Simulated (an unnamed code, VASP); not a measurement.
## WSe2: VASP beside the unnamed code

```xyz
9
Lattice="3.4139 0.0000 0.0000 -1.7069 2.9565 0.0000 0.0000 0.0000 28.9061" Properties=species:S:1:pos:R:3 pbc="T T T"
W     1.7069    0.9855    0.0000
W     0.0000    1.9710   22.2559
W     0.0000    1.9710    6.6501
Se    0.0000    1.9710    1.6122
Se    1.7069    0.9855   23.8683
Se    1.7069    0.9855    8.2613
Se    0.0000    1.9710   27.2939
Se    1.7069    0.9855   20.6448
Se    1.7069    0.9855    5.0378
```

Change from the starting cell: strain +0.030 along x and y, -0.030 along z, atoms carried along.

Alike in both runs: task single point; functional r2SCAN; k mesh 12 × 12 × 1; occupations gaussian, width 0.05 eV; no spin polarisation.

|  | VASP | unnamed code |
| --- | --- | --- |
| version | VASP 6.6.1 | unnamed code |
| potentials or method | VASP PAW PBE potentials, release 64 (W_sv, Se) | scalar-relativistic, plane waves, PAW |
| plane-wave cutoff (eV) | 520 | 500 |
| valence electrons in the cell | 78 | 138 |

The unnamed code gave:

```
gap on the k mesh at the Fermi level (eV) : 0.76
least direct gap on the mesh (eV)         : 1.24
rms of the force components (eV/Å)        : 0.133
```

Task: What did VASP give for the same quantities?

Result: gap on the k mesh at the Fermi level (eV): 0.76; least direct gap on the mesh (eV): 1.24; rms of the force components (eV/Å): 0.152.

VASP's potentials were made for PBE, not for r2SCAN. Atom by atom the forces differ by 0.019 eV/Å (rms over components). VASP's potentials hold 78 valence electrons a cell and the unnamed code's 138, so a difference there can come from the potentials and not from the codes.

Neither program's run includes spin-orbit coupling.

Cost of the runs:

|  | VASP | unnamed code |
| --- | --- | --- |
| wall time | not given | 25 s |
| run on | 1 core | 2 threads |
| processor | AMD EPYC 7R43 (Zen 3) | virtual AMD Turin (Zen 5) |
| launch command | `mpirun -np 1 vasp_std > vasp.out` | `dft run input.yaml --threads 2 --pin off --max-ram 5120MiB --backend cpu --events-out ev --progress --plain --runs-dir out` |

Each time is that of a single run on a host shared with other jobs, which can slow it. A time includes anything else that the run computed. The unnamed code was a development build.
